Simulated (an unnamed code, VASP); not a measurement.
**Al in VASP and in the unnamed code**

```
CELL_PARAMETERS angstrom
2.02398 -2.02398 0.00000
2.02398 0.00000 -2.02398
7.92271 7.92271 7.92271
ATOMIC_POSITIONS crystal
Al 0.66667 0.66667 0.08514
Al 0.00000 0.00000 0.93669
Al 0.33333 0.33333 0.25545
Al 0.66667 0.66667 0.59607
Al 0.00000 0.00000 0.42576
Al 0.33333 0.33333 0.76638
```

Alike in both runs: task single point; functional PBEsol; k mesh 19 × 19 × 4; occupations gaussian, width 0.15 eV; no spin polarisation.

|  | VASP | unnamed code |
| --- | --- | --- |
| version | VASP 6.6.1 | unnamed code |
| potentials or method | VASP PAW PBE potentials, release 64 (Al) | scalar-relativistic, plane waves, PAW |
| plane-wave cutoff (eV) | 520 | 420 |
| valence electrons in the cell | 18 | 18 |

|  | VASP | unnamed code | unnamed code less VASP |
| --- | --- | --- | --- |
| gap on the k mesh at the Fermi level (eV) | none | none | - |
| pressure (GPa) | 0.5 | 0.5 | -0.06 |
| traceless stress, the component that is largest in VASP (GPa) | 0.80 | 0.79 | -0.006 |
| rms of the force components (eV/Å) | 0.388 | 0.386 | -0.0024 |

VASP's potentials were made for PBE, not for PBEsol. Atom by atom the forces differ by 0.002 eV/Å (rms over components). A gap of «none» marks a metal or a gap that the smearing closes. The functional is the same, so the differences come from potentials, cutoffs and numerics.

Cost of the runs:

- unnamed code: 3.4 s of wall time on 2 threads of an Intel Xeon 6975P-C (Granite Rapids), started by `dft run input.yaml --threads 2 --pin off --max-ram 5120MiB --backend cpu --events-out ev --progress --plain --runs-dir out`.

Each run was timed once on a shared host, so it is rough. A time includes anything else that the run computed. The unnamed code was a development build. These times show the scale of the cost.
